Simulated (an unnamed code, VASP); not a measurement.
## Two plane-wave programs on LiHf2O2

File INCAR:

```
  PREC = Accurate
  ENCUT = 600
  EDIFF = 1E-7
  ISMEAR = 0
  SIGMA = 0.1
  LREAL = False
  LASPH = True
  NELM = 60
  ALGO = Normal
  ISIF = 3
  LWAVE = False
  LCHARG = False
  GGA = PE
  IBRION = 2
  NSW = 90
  EDIFFG = -0.04
```

Contents of KPOINTS:

```
regular mesh
0
Gamma
  6 6 4
```

POSCAR

```
LiHf2O2
1.0
    3.6890274400      0.0000000000      0.0000000000
   -1.8445137200      3.1947914800      0.0000000000
    0.0000000000      0.0000000000      6.1476508200
Li Hf O
1 2 2
Direct
    0.0000000000      0.0000000000      0.0000000000
    0.0000000000      0.0000000000      0.3173946500
    0.0000000000      0.0000000000      0.6826053500
    0.3333333300      0.6666666700      0.5000000000
    0.6666666700      0.3333333300      0.5000000000
```

Input for the unnamed code:

```yaml
crystal:
  lattice:
    - [3.68902744, 0.0, 0.0]
    - [-1.84451372, 3.19479148, 0.0]
    - [0.0, 0.0, 6.14765082]
  atoms:
    - { symbol: Li, position: [0.0, 0.0, 0.0] }
    - { symbol: Hf, position: [0.0, 0.0, 0.31739465] }
    - { symbol: Hf, position: [0.0, 0.0, 0.68260535] }
    - { symbol: O, position: [0.33333333, 0.66666667, 0.5] }
    - { symbol: O, position: [0.66666667, 0.33333333, 0.5] }
basis:
  ecutwfc: 420
kpoints:
  mp_grid: { grid: [6, 6, 4] }
hamiltonian:
  xc: pbe
scf:
  occupations: { method: gaussian, width: 0.1 }
  lower_state_search: "off"
output:
  forces: true
  stress: true
  eigenvalues: true
relax:
  adjacent_minimum: "off"
  f_tol: 0.04
  max_steps: 70
  cell: { stress_tol: 0.4 }
```

Alike in both runs: task relaxation of cell and atoms; functional PBE; k mesh 6 × 6 × 4; occupations gaussian, width 0.1 eV; no spin polarisation.

|  | VASP | unnamed code |
| --- | --- | --- |
| version | VASP 6.6.1 | unnamed code |
| potentials or method | VASP PAW PBE potentials, release 64 (Li_sv, Hf_pv, O), cutoff 600 eV | scalar-relativistic, plane waves, PAW |
| valence electrons in the cell | 35 | 67 |

|  | VASP | unnamed code | unnamed code less VASP |
| --- | --- | --- | --- |
| gap on the k mesh at the Fermi level, each at its own relaxed structure (eV) | none | none | - |
| relaxed volume (Å³/atom) | 17.84 | 18.49 | +0.651 |
| relaxed cell length with the largest relative difference (Å) | 8.113 | 8.328 | +0.2150 |

A gap of «none» marks a metal or a gap that the smearing closes. VASP's potentials hold 35 valence electrons a cell and the unnamed code's 67, so a difference there can come from the potentials and not from the codes.

Spin-orbit coupling is off throughout. Noted on VASP's run: the cutoff is short for stress, so the pressure is rough; the volume moved by over 15 %.

Cost of the runs:

- unnamed code: 54 s of wall time on 1 thread of an Arm Neoverse V2, started by `dft run input.yaml --threads 1 --pin off --max-ram 2560MiB --backend cpu --events-out ev --progress --plain --runs-dir out`.

Each time is that of a single run on a shared host, so it is rough. The unnamed code's time covers its whole relaxation, of 13 steps. The unnamed code was a development build.
